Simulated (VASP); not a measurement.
# SnBi4Te (P6/mmm) in VASP: single point with PBE

Aim: the single point of SnBi4Te with PBE.

Program: VASP 6.6.1. These are calculated values, not measurements. Logs are shortened: lines on timing, memory, paths and dates and some standing lists are left out, and cuts for length are marked.

## (1) The cell of the first run

It takes space group P6/mmm (No. 191, hexagonal). The conventional cell has a = 5.817 Å, b = 5.817 Å, c = 6.432 Å, α = 90.00°, β = 90.00°, γ = 120.00°. Within 4.2 Å of Sn (site symmetry 6/mmm) lie 2 Te at 3.22 Å and 12 Bi at 3.71 Å. Bi (site symmetry 3m) has 5 Bi at 3.17 to 3.36 Å and 3 Sn at 3.71 Å and 3 Te at 3.73 Å within 4.2 Å. Te (site symmetry 6/mmm) has 2 Sn at 3.22 Å and 12 Bi at 3.73 Å within 4.2 Å.

The cell was generated, and may not be a known phase.

## (2) Single point, PBE

File INCAR:

```
PREC = Accurate
ENCUT = 500
EDIFF = 1E-6
ISMEAR = 0
SIGMA = 0.2
LREAL = False
LASPH = True
NELM = 120
ALGO = Normal
ISIF = 2
LWAVE = False
LCHARG = True
GGA = PE
LELF = True
LVHAR = True
NBANDS = 49
GGA_COMPAT = False
```

File KPOINTS:

```
Automatic mesh
0
Gamma
  3 3 3
```

File POSCAR:

```
SnBi4Te
1.0
    5.8170901994      0.0000000029      0.0000000000
   -2.9085451022      5.0377478873      0.0000000000
    0.0000000000      0.0000000000      6.4321153349
Sn Bi Te
1 4 1
Direct
    0.0000000000      0.0000000000      0.0000000000
    0.3333333333      0.6666666667      0.7538765578
    0.3333333333      0.6666666667      0.2461234422
    0.6666666667      0.3333333333      0.2461234422
    0.6666666667      0.3333333333      0.7538765578
    0.0000000000      0.0000000000      0.5000000000
```

Potentials or basis: VASP PAW PBE potentials, release 64 (Sn_d, Bi_d, Te).

On the command line:

```console
$ cat potpaw_PBE.64/Sn_d/POTCAR potpaw_PBE.64/Bi_d/POTCAR potpaw_PBE.64/Te/POTCAR > POTCAR
$ mpirun -np 1 vasp_std > vasp.out
```

OUTCAR:

```text
PREC = Accurate
   ENCUT = 500
   EDIFF = 1E-6
   ISMEAR = 0
   LREAL = False
   LASPH = True
   NELM = 120
   ISIF = 2
   GGA = PE

 ion  position               nearest neighbor table
   1  0.000  0.000  0.000-   6 3.22   6 3.22   4 3.71   5 3.71   2 3.71   3 3.71   2 3.71   3 3.71
                             4 3.71   5 3.71   4 3.71   5 3.71   2 3.71   3 3.71
   2  0.333  0.667  0.754-   3 3.17   3 3.27   5 3.36   5 3.36   5 3.36   1 3.71   1 3.71   1 3.71
                             6 3.73   6 3.73   6 3.73
   3  0.333  0.667  0.246-   2 3.17   2 3.27   4 3.36   4 3.36   4 3.36   1 3.71   1 3.71   1 3.71
                             6 3.73   6 3.73   6 3.73
   4  0.667  0.333  0.246-   5 3.17   5 3.27   3 3.36   3 3.36   3 3.36   1 3.71   1 3.71   1 3.71
                             6 3.73   6 3.73   6 3.73
   5  0.667  0.333  0.754-   4 3.17   4 3.27   2 3.36   2 3.36   2 3.36   1 3.71   1 3.71   1 3.71
                             6 3.73   6 3.73   6 3.73
   6  0.000  0.000  0.500-   1 3.22   1 3.22   3 3.73   4 3.73   5 3.73   2 3.73   2 3.73   3 3.73
                             4 3.73   5 3.73   4 3.73   5 3.73   2 3.73   3 3.73

  LATTYP: Found a hexagonal cell.
 ALAT       =     5.8170901994
 C/A-ratio  =     1.1057272819

  Lattice vectors:

 A1 = (   5.8170901994,   0.0000000029,   0.0000000000)
 A2 = (  -2.9085451022,   5.0377478873,   0.0000000000)
 A3 = (   0.0000000000,   0.0000000000,   6.4321153349)

Analysis of symmetry for initial positions (statically):
=====================================================================
 Subroutine PRICEL returns:
 Original cell was already a primitive cell.

 Routine SETGRP: Setting up the symmetry group for a
 hexagonal supercell.

 Subroutine GETGRP returns: Found 24 space group operations
 (whereof 24 operations were pure point group operations)
 out of a pool of 24 trial point group operations.

The static configuration has the point symmetry D_6h.

Analysis of symmetry for dynamics (positions and initial velocities):
=====================================================================
 Subroutine PRICEL returns:
 Original cell was already a primitive cell.

 Routine SETGRP: Setting up the symmetry group for a
 hexagonal supercell.

 Subroutine GETGRP returns: Found 24 space group operations
 (whereof 24 operations were pure point group operations)
 out of a pool of 24 trial point group operations.

The dynamic configuration has the point symmetry D_6h.

 Subroutine INISYM returns: Found 24 space group operations
 (whereof 24 operations are pure point group operations),
 and found     1 'primitive' translations

----------------------------------------------------------------------------------------

                                     Primitive cell

  volume of cell :     188.4934

  direct lattice vectors                    reciprocal lattice vectors
     5.817090199  0.000000003  0.000000000     0.171907254  0.099250699  0.000000000
    -2.908545102  5.037747887  0.000000000    -0.000000000  0.198501398  0.000000000
     0.000000000  0.000000000  6.432115335     0.000000000  0.000000000  0.155469849

  length of vectors
     5.817090199  5.817090199  6.432115335     0.198501398  0.198501398  0.155469849

  position of ions in fractional coordinates (direct lattice)
     0.000000000  0.000000000  0.000000000
     0.333333333  0.666666667  0.753876558
     0.333333333  0.666666667  0.246123442
     0.666666667  0.333333333  0.246123442
     0.666666667  0.333333333  0.753876558
     0.000000000  0.000000000  0.500000000

  ion indices of the primitive-cell ions
   primitive index   ion index
                 1           1
                 2           2
                 3           3
                 4           4
                 5           5
                 6           6

----------------------------------------------------------------------------------------

 KPOINTS: Automatic mesh

Automatic generation of k-mesh.
 Grid dimensions read from file:
 generate k-points for:    3    3    3

 Generating k-lattice:

  Cartesian coordinates                     Fractional coordinates (reciprocal lattice)
     0.057302418  0.033083566  0.000000000     0.333333333 -0.000000000  0.000000000
    -0.000000000  0.066167133  0.000000000     0.000000000  0.333333333  0.000000000
     0.000000000  0.000000000  0.051823283     0.000000000  0.000000000  0.333333333

  Length of vectors
     0.066167133  0.066167133  0.051823283

  Shift w.r.t. Gamma in fractional coordinates (k-lattice)
     0.000000000  0.000000000  0.000000000

 Subroutine IBZKPT returns following result:
 ===========================================

 Found      6 irreducible k-points:

 Following reciprocal coordinates:
            Coordinates               Weight
  0.000000  0.000000  0.000000      1.000000
  0.333333  0.000000  0.000000      6.000000
  0.333333  0.333333  0.000000      2.000000
  0.000000  0.000000  0.333333      2.000000
  0.333333  0.000000  0.333333     12.000000
  0.333333  0.333333  0.333333      4.000000
   k-points           NKPTS =      6   k-points in BZ     NKDIM =      6   number of bands    NBANDS=     49
   number of dos      NEDOS =    301   number of ions     NIONS =      6
   total plane-waves  NPLWV =  84672
   dimension x,y,z NGX =    42 NGY =   42 NGZ =   48
   dimension x,y,z NGXF=    84 NGYF=   84 NGZF=   96
   ions per type =               1   4   1
   NGX,Y,Z   is equivalent  to a cutoff of  12.00, 12.00, 12.41 a.u.
   NGXF,Y,Z  is equivalent  to a cutoff of  24.01, 24.01, 24.81 a.u.
 SYSTEM =  unknown system
   PREC   = accura    normal or accurate (medium, high low for compatibility)
   ISTART =      0    job   : 0-new  1-cont  2-samecut
   ICHARG =      2    charge: 1-file 2-atom 10-const
   ISPIN  =      1    spin polarized calculation?
   LNONCOLLINEAR =      F non collinear calculations
   LSORBIT =      F    spin-orbit coupling
   LASPH  =      T    aspherical Exc in radial PAW
   ENCUT  =  500.0 eV  36.75 Ry    6.06 a.u.  10.61 10.61 11.73*2*pi/ulx,y,z
   NELM   =    120;   NELMIN=  2; NELMDL= -5     # of ELM steps
   EDIFF  = 0.1E-05   stopping-criterion for ELM
   LREAL  =      F    real-space projection
   EDIFFG = 0.1E-04   stopping-criterion for IOM
   NSW    =      0    number of steps for IOM
   IBRION =     -1    ionic relax: 0-MD 1-quasi-New 2-CG
   NFREE  =      0    steps in history (QN), initial steepest desc. (CG)
   ISIF   =      2    stress and relaxation
   ISYM   =      2    0-nonsym 1-usesym 2-fastsym
   POTIM  = 0.5000    time-step for ionic-motion
   TEBEG  =    0.0;   TEEND  =   0.0 temperature during run
   PSTRESS=    0.0 pullay stress
   NELECT =      80.0000    total number of electrons
   NUPDOWN=      -1.0000    fix difference up-down
   EMIN   =  10.00;   EMAX   =-10.00  energy-range for DOS
   EFERMI =   0.00;   METHOD = LEGACY
   ISMEAR =     0;   SIGMA  =   0.20  broadening in eV -4-tet -1-fermi 0-gaus
   EFERMI_NEDOS =   21; number of points for ismear=-14 and -15
   IALGO  =     38    algorithm
   IMIX   =      4    mixing-type and parameters
     AMIX     =   0.40;   BMIX     =  1.00
     AMIX_MAG =   1.60;   BMIX_MAG =  1.00
  volume/ion in A,a.u.               =      31.42       212.00
  Fermi-wavevector in a.u.,A,eV,Ry     =   1.230286  2.324904 20.593834  1.513604
  Thomas-Fermi vector in A             =   2.365141
   LORBIT       =      0    0 simple, 1 ext, 2 COOP (PROOUT), +10 PAW based schemes
   GGA     = PE    functional components
   LHFCALC =     F    Hartree Fock is set to
   AEXX    =    0.0000 exact exchange contribution
   IVDW    =     0    specifies the selected vdW correction
   LEPSILON=     F    determine dielectric tensor
   LRPA    =     F    only Hartree local field effects (RPA)
 non-spin polarized calculation
 Gauss-broadening in eV      SIGMA  =   0.20
  energy-cutoff  :      500.00
  volume of cell :      188.49
 maximum number of plane-waves:      4797
 NGX is ok and might be reduce to    42

 number of electron      80.0000018 magnetization

 Free energy of the ion-electron system (eV)
  ---------------------------------------------------
  ext. energy  EPLUGINS =         0.00000000
  ---------------------------------------------------
  free energy    TOTEN  =       -21.80626988 eV

  energy without entropy =      -21.70465641  energy(sigma->0) =      -21.75546314

 E-fermi :   7.3515     XC(G=0): -10.0282

 val. band max:        7.3430021774   @ k =   0.3333   0.0000   0.3333
 cond. band min:       7.4363428440   @ k =   0.0000   0.0000   0.3333
 fundamental gap:      0.0933406666
 Fermi energy:         7.3515056493

 k-point     1 :       0.0000    0.0000    0.0000
  band No.  band energies     occupation
      1     -15.7552      2.00000
      2     -15.6785      2.00000
      3     -15.6186      2.00000
      4     -15.6186      2.00000
      5     -15.5919      2.00000
      6     -15.5919      2.00000
[... 41 lines left out ...]
     48      11.6974      0.00000
     49      11.6974      0.00000

 k-point     2 :       0.3333    0.0000    0.0000
  band No.  band energies     occupation
      1     -15.7442      2.00000
      2     -15.7052      2.00000
      3     -15.6217      2.00000
      4     -15.6188      2.00000
      5     -15.6096      2.00000
      6     -15.6067      2.00000
[... 41 lines left out ...]
     48      12.4341      0.00000
     49      12.5172      0.00000

 k-point     3 :       0.3333    0.3333    0.0000
  band No.  band energies     occupation
      1     -15.7270      2.00000
      2     -15.7270      2.00000
      3     -15.6438      2.00000
      4     -15.6292      2.00000
      5     -15.6250      2.00000
      6     -15.5924      2.00000
[... 41 lines left out ...]
     48      11.9217      0.00000
     49      12.1754      0.00000

 k-point     4 :       0.0000    0.0000    0.3333
  band No.  band energies     occupation
      1     -15.6801      2.00000
      2     -15.5986      2.00000
      3     -15.5924      2.00000
      4     -15.5924      2.00000
      5     -15.5892      2.00000
      6     -15.5892      2.00000
[... 41 lines left out ...]
     48      11.7479      0.00000
     49      11.7479      0.00000

 k-point     5 :       0.3333    0.0000    0.3333
  band No.  band energies     occupation
      1     -15.6720      2.00000
      2     -15.6421      2.00000
      3     -15.6162      2.00000
      4     -15.6099      2.00000
      5     -15.6022      2.00000
      6     -15.5941      2.00000
[... 41 lines left out ...]
     48      10.3053      0.00000
     49      10.3714      0.00000

 k-point     6 :       0.3333    0.3333    0.3333
  band No.  band energies     occupation
      1     -15.6581      2.00000
      2     -15.6581      2.00000
      3     -15.6402      2.00000
      4     -15.6327      2.00000
      5     -15.5975      2.00000
      6     -15.5727      2.00000
[... 41 lines left out ...]
     48      10.4418      0.00000
     49      11.2123      0.00000

------------------------ aborting loop because EDIFF is reached ----------------------------------------

  FORCE on cell =-STRESS in cart. coord.  units (eV):
  Direction    XX          YY          ZZ          XY          YZ          ZX
  --------------------------------------------------------------------------------------
  -------------------------------------------------------------------------------------
  Total       -0.2195034     -0.2195034      0.7134432     -0.0000000     -0.0000000      0.0000000
  in kB       -1.8657599     -1.8657599      6.0642062     -0.0000000     -0.0000000      0.0000000
  external PRESSURE =       0.7775622 kB  Pullay stress =       0.0000000 kB

 VOLUME and BASIS-vectors are now :
 -----------------------------------------------------------------------------
  energy-cutoff  :      500.00
  volume of cell :      188.49
      direct lattice vectors                 reciprocal lattice vectors
     5.817090199  0.000000003  0.000000000     0.171907254  0.099250699  0.000000000
    -2.908545102  5.037747887  0.000000000    -0.000000000  0.198501398  0.000000000
     0.000000000  0.000000000  6.432115335     0.000000000  0.000000000  0.155469849

 POSITION                                       TOTAL-FORCE (eV/Angst)
 -----------------------------------------------------------------------------------
      0.00000      0.00000      0.00000         0.000000      0.000000     -0.000000
     -0.00000      3.35850      4.84902         0.000000     -0.000000      0.001809
     -0.00000      3.35850      1.58309         0.000000     -0.000000     -0.001809
      2.90855      1.67925      1.58309        -0.000000      0.000000     -0.001809
      2.90855      1.67925      4.84902        -0.000000      0.000000      0.001809
      0.00000      0.00000      3.21606         0.000000      0.000000     -0.000000
 -----------------------------------------------------------------------------------
    total drift:                                0.000000      0.000000      0.000000

  FREE ENERGIE OF THE ION-ELECTRON SYSTEM (eV)
  ---------------------------------------------------
  free  energy   TOTEN  =       -21.8062698787 eV

  energy  without entropy=      -21.7046564072  energy(sigma->0) =      -21.75546314
```

Wall time 76 s (1 thread of Intel Xeon 8481C, shared host); peak memory 0.29 GiB.

Results:

```yaml
Free_energy: -21.8063 eV
Pressure: 0.1 GPa
Band_gap_on_the_k_mesh: zero (bands 40 and 41 overlap by 1.28 eV)
```

Stress tensor (GPa, compression positive):
```
-0.19  0.00  0.00
 0.00 -0.19  0.00
 0.00  0.00  0.61
```

Caveat: the k points lie up to 0.42 Å⁻¹ apart, too coarse for converged energies and pressures of a metal; spin-orbit coupling is left out, which moves the levels of the heavy elements.

The gap in the log of VASP goes by the Fermi energy; the results here count the filled bands.